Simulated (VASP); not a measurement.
# CuSi16 (a cell with a defect) in VASP: single point with PBE+D3(BJ)

Aim: the single point of CuSi16 (a cell with a defect) with PBE+D3(BJ).

Everything below comes from runs of VASP 6.6.1. Logs are shortened: lines on timing, memory, paths and dates and some standing lists are left out, and cuts for length are marked.

### Step 1. The cell of the first run

The cell holds a defect, 17 atoms: a = 7.679 Å, b = 7.679 Å, c = 7.679 Å, α = 60.00°, β = 60.00°, γ = 60.00°.

### Step 2. Single point, PBE+D3(BJ)

Input file INCAR:

```
PREC = Accurate ; ENCUT = 520
EDIFF = 1E-6 ; ISMEAR = 0
SIGMA = 0.05 ; LREAL = Auto
LASPH = True ; NELM = 60
ALGO = Normal ; ISIF = 2
LWAVE = False ; LCHARG = True
GGA = PE ; IVDW = 12
LELF = True ; LVHAR = True
NBANDS = 52 ; NELECT = 74.0
```

Input file KPOINTS:

```
regular mesh
0
Gamma
  2 2 2
```

Input file POSCAR:

```
CuSi16
1.0
    0.0000000000      5.4300000000      5.4300000000
    5.4300000000      0.0000000000      5.4300000000
    5.4300000000      5.4300000000      0.0000000000
Si Cu
16 1
Direct
    0.0102341621     -0.0012122468     -0.0070126151
    0.1257472376      0.1153129834      0.1333282689
    0.0079674033     -0.0202418048      0.5043985267
    0.1418772560      0.1161026703      0.6218531308
   -0.0123428177      0.4886417127      0.0361352670
    0.1274447514      0.6256550645      0.1323014733
    0.0051825967      0.5082253223      0.5034632597
    0.1136642726      0.6089145488      0.6639176796
    0.4981166667     -0.0011914365     -0.0070415285
    0.6375265193      0.1356182320      0.0894546961
    0.5115492634      0.0154179558      0.4615516575
    0.6202965009      0.1160747698      0.6218281768
    0.4998184162      0.5087274401     -0.0082760589
    0.6146925414      0.6256741252      0.1322872007
    0.4832771639      0.5081900552      0.5034489871
    0.6174419890      0.6445430939      0.6207009208
    0.8122858195      0.3119471455      0.5636114180
```

Potentials or basis: VASP PAW PBE potentials, release 64 (Si, Cu).

Command:

```sh
> cat potpaw_PBE.64/Si/POTCAR potpaw_PBE.64/Cu/POTCAR > POTCAR
> mpirun -np 1 vasp_std > vasp.out
```

OUTCAR:

```text
PREC = Accurate
   ENCUT = 520
   EDIFF = 1E-6
   ISMEAR = 0
   LREAL = Auto
   LASPH = True
   NELM = 60
   ISIF = 2
   GGA = PE
   IVDW = 12
   NELECT = 74.0
 IVDW          = 12

 ion  position               nearest neighbor table
   1  0.010  0.999  0.993-   4 2.33   2 2.34   6 2.34  10 2.34
   2  0.126  0.115  0.133-   3 2.33   9 2.34   1 2.34   5 2.35
   3  0.008  0.980  0.504-   2 2.33   8 2.34  17 2.37  12 2.43   4 2.43
   4  0.142  0.116  0.622-   1 2.33  11 2.33  17 2.35   3 2.43   7 2.46
   5  0.988  0.489  0.036-   8 2.33  14 2.35   6 2.35   2 2.35
   6  0.127  0.626  0.132-   7 2.33  13 2.34   1 2.34   5 2.35
   7  0.005  0.508  0.503-   6 2.33   8 2.33  17 2.35  16 2.43   4 2.46
   8  0.114  0.609  0.664-  15 2.33   7 2.33   5 2.33   3 2.34
   9  0.498  0.999  0.993-  12 2.33   2 2.34  14 2.34  10 2.34
  10  0.638  0.136  0.089-  11 2.33   1 2.34   9 2.34  13 2.35
  11  0.512  0.015  0.462-   4 2.33  12 2.33  10 2.33  16 2.34
  12  0.620  0.116  0.622-   9 2.33  11 2.33  17 2.35   3 2.43  15 2.46
  13  0.500  0.509  0.992-  16 2.33   6 2.34  14 2.34  10 2.35
  14  0.615  0.626  0.132-  15 2.33  13 2.34   9 2.34   5 2.35
  15  0.483  0.508  0.503-  14 2.33   8 2.33  17 2.35  16 2.43  12 2.46
  16  0.617  0.645  0.621-  13 2.33  11 2.34  17 2.37   7 2.43  15 2.43
  17  0.812  0.312  0.564-   4 2.35  12 2.35  15 2.35   7 2.35  16 2.37   3 2.37

  LATTYP: Found a face centered cubic cell.
 ALAT       =    10.8600000000

  Lattice vectors:

 A1 = (   0.0000000000,   5.4300000000,   5.4300000000)
 A2 = (   5.4300000000,   0.0000000000,   5.4300000000)
 A3 = (   5.4300000000,   5.4300000000,   0.0000000000)

Analysis of symmetry for initial positions (statically):
=====================================================================
 Subroutine PRICEL returns:
 Original cell was already a primitive cell.

 Routine SETGRP: Setting up the symmetry group for a
 face centered cubic supercell.

 Subroutine GETGRP returns: Found  1 space group operations
 (whereof  1 operations were pure point group operations)
 out of a pool of 48 trial point group operations.

The static configuration has the point symmetry C_1 .

Analysis of symmetry for dynamics (positions and initial velocities):
=====================================================================
 Subroutine PRICEL returns:
 Original cell was already a primitive cell.

 Routine SETGRP: Setting up the symmetry group for a
 face centered cubic supercell.

 Subroutine GETGRP returns: Found  1 space group operations
 (whereof  1 operations were pure point group operations)
 out of a pool of 48 trial point group operations.

The dynamic configuration has the point symmetry C_1 .

 Subroutine INISYM returns: Found  1 space group operations
 (whereof  1 operations are pure point group operations),
 and found     1 'primitive' translations

----------------------------------------------------------------------------------------

                                     Primitive cell

  volume of cell :     320.2060

  direct lattice vectors                    reciprocal lattice vectors
     0.000000000  5.430000000  5.430000000    -0.092081031  0.092081031  0.092081031
     5.430000000  0.000000000  5.430000000     0.092081031 -0.092081031  0.092081031
     5.430000000  5.430000000  0.000000000     0.092081031  0.092081031 -0.092081031

  length of vectors
     7.679179644  7.679179644  7.679179644     0.159489025  0.159489025  0.159489025

  position of ions in fractional coordinates (direct lattice)
     0.010234162  0.998787753  0.992987385
     0.125747238  0.115312983  0.133328269
     0.007967403  0.979758195  0.504398527
     0.141877256  0.116102670  0.621853131
     0.987657182  0.488641713  0.036135267
     0.127444751  0.625655065  0.132301473
[... 9 lines left out ...]
     0.617441989  0.644543094  0.620700921
     0.812285819  0.311947145  0.563611418

  ion indices of the primitive-cell ions
   primitive index   ion index
                 1           1
                 2           2
                 3           3
                 4           4
                 5           5
                 6           6
[... 9 lines left out ...]
                16          16
                17          17

----------------------------------------------------------------------------------------

 KPOINTS: regular mesh

Automatic generation of k-mesh.
 Grid dimensions read from file:
 generate k-points for:    2    2    2

 Generating k-lattice:

  Cartesian coordinates                     Fractional coordinates (reciprocal lattice)
    -0.046040516  0.046040516  0.046040516     0.500000000  0.000000000  0.000000000
     0.046040516 -0.046040516  0.046040516     0.000000000  0.500000000  0.000000000
     0.046040516  0.046040516 -0.046040516     0.000000000  0.000000000  0.500000000

  Length of vectors
     0.079744512  0.079744512  0.079744512

  Shift w.r.t. Gamma in fractional coordinates (k-lattice)
     0.000000000  0.000000000  0.000000000

 Subroutine IBZKPT returns following result:
 ===========================================

 Found      8 irreducible k-points:

 Following reciprocal coordinates:
            Coordinates               Weight
  0.000000  0.000000  0.000000      1.000000
  0.500000  0.000000  0.000000      1.000000
  0.000000  0.500000  0.000000      1.000000
  0.000000  0.000000  0.500000      1.000000
  0.500000  0.500000  0.500000      1.000000
  0.500000  0.500000  0.000000      1.000000
  0.000000  0.500000  0.500000      1.000000
  0.500000  0.000000  0.500000      1.000000
   k-points           NKPTS =      8   k-points in BZ     NKDIM =      8   number of bands    NBANDS=     52
   number of dos      NEDOS =    301   number of ions     NIONS =     17
   total plane-waves  NPLWV = 216000
   dimension x,y,z NGX =    60 NGY =   60 NGZ =   60
   dimension x,y,z NGXF=   120 NGYF=  120 NGZF=  120
   ions per type =              16   1
   NGX,Y,Z   is equivalent  to a cutoff of  12.99, 12.99, 12.99 a.u.
   NGXF,Y,Z  is equivalent  to a cutoff of  25.98, 25.98, 25.98 a.u.
 SYSTEM =  unknown system
   PREC   = accura    normal or accurate (medium, high low for compatibility)
   ISTART =      0    job   : 0-new  1-cont  2-samecut
   ICHARG =      2    charge: 1-file 2-atom 10-const
   ISPIN  =      1    spin polarized calculation?
   LNONCOLLINEAR =      F non collinear calculations
   LSORBIT =      F    spin-orbit coupling
   LASPH  =      T    aspherical Exc in radial PAW
   ENCUT  =  520.0 eV  38.22 Ry    6.18 a.u.  14.28 14.28 14.28*2*pi/ulx,y,z
   NELM   =     60;   NELMIN=  2; NELMDL= -5     # of ELM steps
   EDIFF  = 0.1E-05   stopping-criterion for ELM
   LREAL  =      T    real-space projection
   EDIFFG = 0.1E-04   stopping-criterion for IOM
   NSW    =      0    number of steps for IOM
[... 5 lines left out ...]
   TEBEG  =    0.0;   TEEND  =   0.0 temperature during run
   PSTRESS=    0.0 pullay stress
   NELECT =      74.0000    total number of electrons
   NUPDOWN=      -1.0000    fix difference up-down
   EMIN   =  10.00;   EMAX   =-10.00  energy-range for DOS
   EFERMI =   0.00;   METHOD = LEGACY
   ISMEAR =     0;   SIGMA  =   0.05  broadening in eV -4-tet -1-fermi 0-gaus
   EFERMI_NEDOS =   21; number of points for ismear=-14 and -15
   IALGO  =     38    algorithm
   IMIX   =      4    mixing-type and parameters
     AMIX     =   0.40;   BMIX     =  1.00
     AMIX_MAG =   1.60;   BMIX_MAG =  1.00
  volume/ion in A,a.u.               =      18.84       127.11
  Fermi-wavevector in a.u.,A,eV,Ry     =   1.004636  1.898488 13.732283  1.009294
  Thomas-Fermi vector in A             =   2.137265
   LORBIT       =      0    0 simple, 1 ext, 2 COOP (PROOUT), +10 PAW based schemes
   GGA     = PE    functional components
   LHFCALC =     F    Hartree Fock is set to
   AEXX    =    0.0000 exact exchange contribution
   IVDW    =    12    specifies the selected vdW correction
   LEPSILON=     F    determine dielectric tensor
   LRPA    =     F    only Hartree local field effects (RPA)
 non-spin polarized calculation
 Gauss-broadening in eV      SIGMA  =   0.05
  energy-cutoff  :      520.00
  volume of cell :      320.21
 maximum number of plane-waves:      8646
 NGX is ok and might be reduce to    60

 number of electron      73.9999995 magnetization

 Free energy of the ion-electron system (eV)
  ---------------------------------------------------
  ext. energy  EPLUGINS =         0.00000000
  ---------------------------------------------------
  free energy    TOTEN  =       -94.16577246 eV

  energy without entropy =      -94.15892610  energy(sigma->0) =      -94.16234928

 E-fermi :   6.3998     XC(G=0):  -9.6170

 val. band max:        6.3879214956   @ k =   0.0000   0.0000   0.0000
 cond. band min:       6.4112891732   @ k =   0.0000   0.0000   0.0000
 fundamental gap:      0.0233676776
 Fermi energy:         6.3998158023

 k-point     1 :       0.0000    0.0000    0.0000
  band No.  band energies     occupation
      1      -5.9011      2.00000
      2      -3.5555      2.00000
      3      -3.5118      2.00000
      4      -3.4918      2.00000
      5      -3.4737      2.00000
      6      -1.9433      2.00000
[... 41 lines left out ...]
     48       8.4324      0.00000
     49       8.4808      0.00000

 k-point     2 :       0.5000    0.0000    0.0000
  band No.  band energies     occupation
      1      -5.1827      2.00000
      2      -4.9946      2.00000
      3      -3.3216      2.00000
      4      -3.2339      2.00000
      5      -3.1115      2.00000
      6      -3.1040      2.00000
[... 41 lines left out ...]
     48       9.8449      0.00000
     49       9.9219      0.00000

 k-point     3 :       0.0000    0.5000    0.0000
  band No.  band energies     occupation
      1      -5.1783      2.00000
      2      -5.0033      2.00000
      3      -3.3257      2.00000
      4      -3.2142      2.00000
      5      -3.1138      2.00000
      6      -3.0957      2.00000
[... 249 lines left out ...]
     48      10.4233      0.00000
     49      10.4531      0.00000

 k-point     8 :       0.5000    0.0000    0.5000
  band No.  band energies     occupation
      1      -4.9412      2.00000
      2      -4.7100      2.00000
      3      -3.9176      2.00000
      4      -3.7783      2.00000
      5      -3.7486      2.00000
      6      -3.7388      2.00000
[... 41 lines left out ...]
     48      10.4277      0.00000
     49      10.4495      0.00000
 [bands above 49 left out]

------------------------ aborting loop because EDIFF is reached ----------------------------------------

 Edisp (eV)   -5.67541

 E8    (eV) :    -2.3545

  FORCE on cell =-STRESS in cart. coord.  units (eV):
  Direction    XX          YY          ZZ          XY          YZ          ZX
  --------------------------------------------------------------------------------------
  -------------------------------------------------------------------------------------
  Total      -7.13019    -6.96716    -6.96904     0.58530    -0.11796    -0.59159
  in kB     -35.67650   -34.86076   -34.87017     2.92860    -0.59020    -2.96005
  external pressure =      -35.14 kB  Pullay stress =        0.00 kB

 VOLUME and BASIS-vectors are now :
 -----------------------------------------------------------------------------
  energy-cutoff  :      520.00
  volume of cell :      320.21
      direct lattice vectors                 reciprocal lattice vectors
     0.000000000  5.430000000  5.430000000    -0.092081031  0.092081031  0.092081031
     5.430000000  0.000000000  5.430000000     0.092081031 -0.092081031  0.092081031
     5.430000000  5.430000000  0.000000000     0.092081031  0.092081031 -0.092081031

 POSITION                                       TOTAL-FORCE (eV/Angst)
 -----------------------------------------------------------------------------------
     10.81534      5.44749      5.47899        -0.007082      0.007674      0.003716
      1.35012      1.40678      1.30896         0.009042      0.000936     -0.000640
      8.05897      2.78215      5.36335        -0.012505      0.006470     -0.007685
      4.00710      4.14706      1.40083        -0.001785     -0.005980      0.010722
      2.84954      5.55919      8.01630        -0.008715     -0.009975      0.010072
      4.11570      1.41042      4.08933        -0.001073     -0.000974     -0.006701
[... 9 lines left out ...]
      6.87027      6.72312      6.85258         0.007652     -0.007558      0.009503
      4.75428      7.47112      6.10458         0.000595      0.005540     -0.006157
 -----------------------------------------------------------------------------------
    total drift:                               -0.002414     -0.002652      0.002327

  FREE ENERGIE OF THE ION-ELECTRON SYSTEM (eV)
  ---------------------------------------------------
  free  energy   TOTEN  =       -99.8411820553 eV

  energy  without entropy=      -99.8343356988  energy(sigma->0) =      -99.83775888
```

Wall time 6.4 min (1 thread of Intel Xeon 8259CL, shared host); peak memory 0.49 GiB.

Results:

| Property | Result |
| --- | --- |
| Free energy | -99.8412 eV |
| Largest force | 0.017 eV/Å |
| Dispersion energy per atom | -0.334 eV |

Forces in eV/Å, atoms in the order of the input:
```
Si  -0.007  0.008  0.004
Si   0.009  0.001 -0.001
Si  -0.013  0.006 -0.008
Si  -0.002 -0.006  0.011
Si  -0.009 -0.010  0.010
Si  -0.001 -0.001 -0.007
Si   0.002  0.004 -0.002
Si  -0.002 -0.005  0.005
Si  -0.007 -0.004 -0.008
Si   0.009  0.009 -0.008
Si   0.007  0.007 -0.008
Si  -0.002 -0.010  0.006
Si   0.006 -0.006  0.005
Si  -0.001  0.007  0.002
Si   0.001  0.002 -0.005
Si   0.008 -0.008  0.010
Cu   0.001  0.006 -0.006
```

Levels at points of the mesh, in eV from the Fermi level:
| k point | band 34 | band 35 | band 36 | band 37 | band 38 | band 39 | band 40 | band 41 |
| --- | --- | --- | --- | --- | --- | --- | --- | --- |
| (0.00, 0.00, 0.00) | -1.12 | -0.50 | -0.09 | -0.01 | 0.01 | 0.11 | 0.56 | 0.58 |
| (0.50, 0.00, 0.00) | -1.08 | -0.98 | -0.91 | -0.70 | 0.69 | 1.04 | 1.11 | 1.30 |
| (0.00, 0.50, 0.00) | -1.07 | -1.00 | -0.91 | -0.74 | 0.68 | 1.03 | 1.10 | 1.29 |
| (0.00, 0.00, 0.50) | -0.91 | -0.91 | -0.55 | -0.47 | 0.58 | 0.99 | 1.47 | 1.48 |
| (0.50, 0.50, 0.50) | -1.08 | -0.98 | -0.91 | -0.70 | 0.69 | 1.04 | 1.11 | 1.30 |
| (0.50, 0.50, 0.00) | -1.67 | -1.47 | -1.46 | -1.14 | 0.74 | 0.82 | 1.89 | 2.09 |
| (0.00, 0.50, 0.50) | -1.67 | -1.47 | -1.44 | -1.17 | 0.74 | 0.83 | 1.89 | 2.08 |
| (0.50, 0.00, 0.50) | -1.67 | -1.47 | -1.46 | -1.14 | 0.74 | 0.82 | 1.89 | 2.09 |

Caveat: the k points lie up to 0.50 Å⁻¹ apart; the cell carries a net charge on a neutralising background, which shifts energy and pressure; the cell is charged against a uniform background, so pressure and absolute levels hang on convention.
